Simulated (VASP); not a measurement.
# I (Fmmm) in VASP: further runs

Runs on I. Level: PBEsol. Tasks: relaxation of cell and atoms, single point.

Everything below comes from runs of VASP 6.6.1. Logs are shortened: lines on timing, memory, paths and dates and some standing lists are left out, and cuts for length are marked.

### 1 The cell of the first run

The structure is orthorhombic, space group Fmmm (No. 69). Conventional cell: a = 3.434 Å, b = 4.823 Å, c = 5.768 Å, α = 90.00°, β = 90.00°, γ = 90.00°. I (site symmetry mmm) has 14 I at 2.96 to 3.76 Å within 3.9 Å.

### 2 Relaxation of cell and atoms, PBEsol, target pressure 25.1 GPa, at which the enthalpy is minimised

INCAR reads:

```
SYSTEM = I
PREC = Accurate ; ENCUT = 500
EDIFF = 1E-7 ; ISMEAR = 0
SIGMA = 0.1 ; LREAL = .False.
LASPH = .True. ; NELM = 120
ALGO = Normal ; ISIF = 3
LWAVE = .False. ; LCHARG = .False.
GGA = PS ; IBRION = 2
NSW = 80 ; EDIFFG = -0.05
PSTRESS = 251.0 ; GGA_COMPAT = .False.
NELMIN = 4
```

KPOINTS reads:

```
regular mesh
0
Gamma
  8 8 8
  0 0 0
```

POSCAR reads:

```
I
1.0
    0.0000000000      2.4116476544      2.8842089497
    1.7170485521      0.0000000000      2.8842089497
    1.7170485521      2.4116476544      0.0000000000
I
1
Direct
    0.0000000000      0.0000000000      0.0000000000
```

Potentials or basis: VASP PAW PBE potentials, release 64 (I).

On the command line:

```bash
cat potpaw_PBE.64/I/POTCAR > POTCAR
mpirun -np 1 vasp_std > vasp.out
```

OUTCAR:

```text
SYSTEM = I
   PREC = Accurate
   ENCUT = 500
   EDIFF = 1E-7
   ISMEAR = 0
   LREAL = .False.
   LASPH = .True.
   NELM = 120
   ISIF = 3
   GGA = PS
   IBRION = 2
   NSW = 80
   EDIFFG = -0.05
   PSTRESS = 251.0
   NELMIN = 4

 ion  position               nearest neighbor table
   1  0.000  0.000  0.000-

  LATTYP: Found a face centered orthorhombic cell.
 ALAT       =     3.4340971042
 B/A-ratio  =     1.4045308454
 C/A-ratio  =     1.6797480457

  Lattice vectors:

 A1 = (   0.0000000000,   2.4116476544,   2.8842089497)
 A2 = (   1.7170485521,   0.0000000000,   2.8842089497)
 A3 = (   1.7170485521,   2.4116476544,   0.0000000000)

Analysis of symmetry for initial positions (statically):
=====================================================================
 Subroutine PRICEL returns:
 Original cell was already a primitive cell.

 Routine SETGRP: Setting up the symmetry group for a
 face centered orthorhombic supercell.

 Subroutine GETGRP returns: Found  8 space group operations
 (whereof  8 operations were pure point group operations)
 out of a pool of  8 trial point group operations.

The static configuration has the point symmetry D_2h.

Analysis of symmetry for dynamics (positions and initial velocities):
=====================================================================
 Subroutine PRICEL returns:
 Original cell was already a primitive cell.

 Routine SETGRP: Setting up the symmetry group for a
 face centered orthorhombic supercell.

 Subroutine GETGRP returns: Found  8 space group operations
 (whereof  8 operations were pure point group operations)
 out of a pool of  8 trial point group operations.

The dynamic configuration has the point symmetry D_2h.

 Subroutine INISYM returns: Found  8 space group operations
 (whereof  8 operations are pure point group operations),
 and found     1 'primitive' translations

----------------------------------------------------------------------------------------

                                     Primitive cell

  volume of cell :      23.8865

  direct lattice vectors                    reciprocal lattice vectors
     0.000000000  2.411647654  2.884208950    -0.291197357  0.207327135  0.173357759
     1.717048552  0.000000000  2.884208950     0.291197357 -0.207327135  0.173357759
     1.717048552  2.411647654  0.000000000     0.291197357  0.207327135 -0.173357759

  length of vectors
     3.759615097  3.356622856  2.960456069     0.397282462  0.397282462  0.397282462

  position of ions in fractional coordinates (direct lattice)
     0.000000000  0.000000000  0.000000000

  ion indices of the primitive-cell ions
   primitive index   ion index
                 1           1

----------------------------------------------------------------------------------------

 KPOINTS: regular mesh

Automatic generation of k-mesh.
 Grid dimensions read from file:
 generate k-points for:    8    8    8

 Generating k-lattice:

  Cartesian coordinates                     Fractional coordinates (reciprocal lattice)
    -0.036399670  0.025915892  0.021669720     0.125000000 -0.000000000  0.000000000
     0.036399670 -0.025915892  0.021669720    -0.000000000  0.125000000  0.000000000
     0.036399670  0.025915892 -0.021669720     0.000000000  0.000000000  0.125000000

  Length of vectors
     0.049660308  0.049660308  0.049660308

  Shift w.r.t. Gamma in fractional coordinates (k-lattice)
     0.000000000  0.000000000  0.000000000

 Subroutine IBZKPT returns following result:
 ===========================================

 Found     95 irreducible k-points:

 Following reciprocal coordinates:
            Coordinates               Weight
  0.000000  0.000000  0.000000      1.000000
  0.125000  0.000000 -0.000000      8.000000
  0.250000  0.000000 -0.000000      8.000000
  0.375000 -0.000000 -0.000000      8.000000
  0.500000  0.000000 -0.000000      4.000000
  0.125000  0.125000  0.000000      2.000000
[... 16 lines left out ...]
  0.250000  0.000000  0.125000      8.000000
  0.375000  0.000000  0.125000      8.000000
 [... further k-points ...]
   k-points           NKPTS =     95   k-points in BZ     NKDIM =     95   number of bands    NBANDS=      7
   number of dos      NEDOS =    301   number of ions     NIONS =      1
   total plane-waves  NPLWV =  16128
   dimension x,y,z NGX =    28 NGY =   24 NGZ =   24
   dimension x,y,z NGXF=    56 NGYF=   48 NGZF=   48
   ions per type =               1
   NGX,Y,Z   is equivalent  to a cutoff of  12.38, 11.89, 13.48 a.u.
   NGXF,Y,Z  is equivalent  to a cutoff of  24.76, 23.77, 26.95 a.u.
 SYSTEM =  I
   PREC   = accura    normal or accurate (medium, high low for compatibility)
   ISTART =      0    job   : 0-new  1-cont  2-samecut
   ICHARG =      2    charge: 1-file 2-atom 10-const
   ISPIN  =      1    spin polarized calculation?
   LNONCOLLINEAR =      F non collinear calculations
   LSORBIT =      F    spin-orbit coupling
   LASPH  =      T    aspherical Exc in radial PAW
   ENCUT  =  500.0 eV  36.75 Ry    6.06 a.u.   6.85  6.12  5.40*2*pi/ulx,y,z
   NELM   =    120;   NELMIN=  4; NELMDL= -5     # of ELM steps
   EDIFF  = 0.1E-06   stopping-criterion for ELM
   LREAL  =      F    real-space projection
   EDIFFG = -.5E-01   stopping-criterion for IOM
   NSW    =     80    number of steps for IOM
   IBRION =      2    ionic relax: 0-MD 1-quasi-New 2-CG
   NFREE  =      1    steps in history (QN), initial steepest desc. (CG)
   ISIF   =      3    stress and relaxation
   ISYM   =      2    0-nonsym 1-usesym 2-fastsym
   POTIM  = 0.5000    time-step for ionic-motion
   TEBEG  =    0.0;   TEEND  =   0.0 temperature during run
   PSTRESS=  251.0 pullay stress
   NELECT =       7.0000    total number of electrons
   NUPDOWN=      -1.0000    fix difference up-down
   EMIN   =  10.00;   EMAX   =-10.00  energy-range for DOS
   EFERMI =   0.00;   METHOD = LEGACY
   ISMEAR =     0;   SIGMA  =   0.10  broadening in eV -4-tet -1-fermi 0-gaus
   EFERMI_NEDOS =   21; number of points for ismear=-14 and -15
   IALGO  =     38    algorithm
   IMIX   =      4    mixing-type and parameters
     AMIX     =   0.40;   BMIX     =  1.00
     AMIX_MAG =   1.60;   BMIX_MAG =  1.00
  volume/ion in A,a.u.               =      23.89       161.19
  Fermi-wavevector in a.u.,A,eV,Ry     =   1.087401  2.054890 16.088091  1.182441
  Thomas-Fermi vector in A             =   2.223560
   LORBIT       =      0    0 simple, 1 ext, 2 COOP (PROOUT), +10 PAW based schemes
   GGA     = PS    functional components
   LHFCALC =     F    Hartree Fock is set to
   AEXX    =    0.0000 exact exchange contribution
   IVDW    =     0    specifies the selected vdW correction
   LEPSILON=     F    determine dielectric tensor
   LRPA    =     F    only Hartree local field effects (RPA)
 conjugate gradient relaxation of ions
 non-spin polarized calculation
 Gauss-broadening in eV      SIGMA  =   0.10
  energy-cutoff  :      500.00
  volume of cell :       23.89
 maximum number of plane-waves:       619
   NGX = 13   NGY = 13   NGZ = 11

--------------------------------------- Ionic step        1  -------------------------------------------

 number of electron       7.0000001 magnetization

 Free energy of the ion-electron system (eV)
  ---------------------------------------------------
  ext. energy  EPLUGINS =         0.00000000
  ---------------------------------------------------
  free energy    TOTEN  =        -0.98801903 eV

  energy without entropy =       -0.98501974  energy(sigma->0) =       -0.98651939

------------------------ aborting loop because EDIFF is reached ----------------------------------------

  FORCE on cell =-STRESS in cart. coord.  units (eV):
  Direction    XX          YY          ZZ          XY          YZ          ZX
  --------------------------------------------------------------------------------------
  -------------------------------------------------------------------------------------
  Total        3.7095511      3.6227246      3.8876469      0.0000000      0.0000000      0.0000000
  in kB      248.8162805    242.9924378    260.7619640      0.0000000      0.0000000      0.0000000
  external PRESSURE =      -0.1431059 kB  Pullay stress =     251.0000000 kB
[... 133 lines left out ...]
  enthalpy is  TOTEN    =         2.7533001984 eV   P V=        3.7766786901

--------------------------------------- Ionic step        5  -------------------------------------------

 number of electron       7.0000000 magnetization

 Free energy of the ion-electron system (eV)
  ---------------------------------------------------
  ext. energy  EPLUGINS =         0.00000000
  ---------------------------------------------------
  free energy    TOTEN  =        -1.00170922 eV

  energy without entropy =       -0.99882599  energy(sigma->0) =       -1.00026760

 E-fermi :  10.3429     XC(G=0): -10.9897

 val. band max:       10.3336889935   @ k =   0.3750   0.0000   0.2500
 cond. band min:      10.4482239521   @ k =   0.5000   0.0000   0.3750
 fundamental gap:      0.1145349586
 Fermi energy:        10.3428756576

 k-point     1 :       0.0000    0.0000    0.0000
  band No.  band energies     occupation
      1      -6.7359      2.00000
      2      10.0269      1.99999
      3      12.6176      0.00000
      4      13.4723      0.00000
      5      16.5552      0.00000
      6      19.4720      0.00000
      7      21.4641      0.00000
[... 221 lines left out ...]
 k-point    24 :       0.3750    0.0000    0.1250
  band No.  band energies     occupation
      1      -4.3775      2.00000
      2       5.0028      2.00000
      3       9.0535      2.00000
      4      10.5492      0.00353
      5      15.2882      0.00000
      6      18.9476      0.00000
      7      21.1645      0.00000

 [... further k-points ...]
[... 5 lines left out ...]
  --------------------------------------------------------------------------------------
  -------------------------------------------------------------------------------------
  Total        3.7738917      3.7380896      3.7429435      0.0000000      0.0000000      0.0000000
  in kB      252.2830482    249.8896935    250.2141751      0.0000000      0.0000000      0.0000000
  external PRESSURE =      -0.2043611 kB  Pullay stress =     251.0000000 kB
[... 16 lines left out ...]
  FREE ENERGIE OF THE ION-ELECTRON SYSTEM (eV)
  ---------------------------------------------------
  free  energy   TOTEN  =        -1.0017092160 eV

  energy  without entropy=       -0.9988259927  energy(sigma->0) =       -1.00026760

  enthalpy is  TOTEN    =         2.7529894398 eV   P V=        3.7546986558

 reached required accuracy - stopping structural energy minimisation
```

Wall time 40 s (1 thread of Intel Xeon 8481C, shared host); peak memory 0.16 GiB.

What came out:

```yaml
Free_energy: -1.0017 eV
Relaxed_volume: 23.97 Å³/atom
Relaxed_cell: a = 3.772 Å, b = 3.380 Å, c = 2.949 Å, α = 72.80°, β = 58.88°, γ = 48.31°
Space_group_after_relaxing_to_0.1_Å: Fmmm (No. 69)
Energy_change_on_relaxing_the_run_minimises_the_enthalpy: -13.7 meV/atom
Ionic_steps: 5
Pressure_after_relaxing: 25.1 GPa
Band_gap_on_the_k_mesh: zero (an odd number of electrons rules out a gap without spin polarisation)
```

The path:
```csv
step,energy change (eV),largest force (eV/Å),pressure (GPa),volume (Å³)
1,0.0000,0.0000,25.09,23.89
2,0.0003,0.0000,25.52,23.88
3,0.0004,0.0000,25.55,23.88
4,-0.0354,0.0000,24.38,24.11
5,-0.0137,0.0000,25.08,23.97
```

Final structure:
```cif
data_structure
_symmetry_space_group_name_H-M 'P 1'
_symmetry_Int_Tables_number 1
_cell_length_a 3.7719
_cell_length_b 3.3802
_cell_length_c 2.9486
_cell_angle_alpha 72.805
_cell_angle_beta 58.882
_cell_angle_gamma 48.313
_cell_volume 23.97
loop_
_atom_site_label
_atom_site_type_symbol
_atom_site_fract_x
_atom_site_fract_y
_atom_site_fract_z
_atom_site_occupancy
I1 I 0.00000 0.00000 0.00000 1
```

Levels at points of the mesh, in eV from the Fermi level:
```
           k point  band 1  band 2  band 3  band 4  band 5  band 6  band 7
(0.00, 0.00, 0.00)  -17.08   -0.32    2.27    3.13    6.21    9.13   11.12
(0.50, 0.00, 0.00)  -13.43   -8.17   -2.10    1.33    3.80    6.78   13.43
(0.50, 0.50, 0.00)  -15.15   -8.00    0.58    2.25    7.04    7.24   13.73
(0.50, 0.00, 0.50)  -12.42   -8.17   -2.24    0.91    4.22    6.89   10.67
(0.00, 0.50, 0.50)  -10.94   -6.40   -3.95   -3.65    2.01    2.33   15.51
```

Caveat: the cell is relaxed towards a set pressure, so the run minimises the enthalpy, not the energy; the PAW data sets were made with another functional, which shifts forces and pressure a little; spin-orbit coupling is left out, which moves the levels of the heavy elements; an odd number of electrons without spin polarisation forces a metal; a magnetic or distorted state may lie lower.

### 3 Single point, PBEsol

This run uses another cell than the first one, of 23.98 Å³/atom.

INCAR reads:

```
SYSTEM = I
PREC = Accurate ; ENCUT = 500
EDIFF = 1E-6 ; ISMEAR = 0
SIGMA = 0.1 ; LREAL = .FALSE.
LASPH = .TRUE. ; NELM = 120
ALGO = Normal ; ISIF = 2
LWAVE = .FALSE. ; LCHARG = .FALSE.
GGA = PS ; NBANDS = 10
GGA_COMPAT = .FALSE.
```

KPOINTS reads:

```
regular mesh
0
G
  8 8 8
  0 0 0
```

POSCAR reads:

```
I
1.0
    0.0000000000      2.3985809235      2.9102400751
    1.7178697737      0.0000000000      2.9102400751
    1.7178697737      2.3985809235      0.0000000000
I
1
Direct
    0.0000000000      0.0000000000      0.0000000000
```

Potentials or basis: VASP PAW PBE potentials, release 64 (I).

On the command line:

```bash
cat potpaw_PBE.64/I/POTCAR > POTCAR
mpirun -np 1 vasp_std > vasp.out
```

Wall time 16 s (1 thread of Intel Xeon (Emerald Rapids), shared host); peak memory 0.16 GiB.

It converged, with:

```
Free energy            : -1.0042 eV
Pressure               : 25.0 GPa
Band gap on the k mesh : zero (an odd number of electrons rules out a gap without spin polarisation)
```

Stress tensor (GPa, compression positive):
```
25.03  0.00  0.00
 0.00 24.77  0.00
 0.00  0.00 25.05
```

Levels at points of the mesh, in eV from the Fermi level:
```tsv
k point	band 1	band 2	band 3	band 4	band 5	band 6	band 7	band 8	band 9
(0.00, 0.00, 0.00)	-17.07	-0.30	2.27	3.12	6.24	9.13	11.11	11.79	11.98
(0.50, 0.00, 0.00)	-13.43	-8.16	-2.09	1.32	3.81	6.77	13.43	15.01	15.97
(0.50, 0.50, 0.00)	-15.14	-7.99	0.57	2.24	7.03	7.23	13.74	15.69	16.97
(0.50, 0.00, 0.50)	-12.42	-8.16	-2.24	0.91	4.22	6.88	10.69	11.68	11.78
(0.00, 0.50, 0.50)	-10.94	-6.38	-3.95	-3.65	2.02	2.33	15.52	16.00	16.02
```

Caveat: the cell stands under pressure; the PAW data sets were made with another functional, which shifts forces and pressure a little; spin-orbit coupling is left out, which moves the levels of the heavy elements; an odd number of electrons without spin polarisation forces a metal; a magnetic or distorted state may lie lower.

The gap in the log of VASP goes by the Fermi energy; the results here count the filled bands.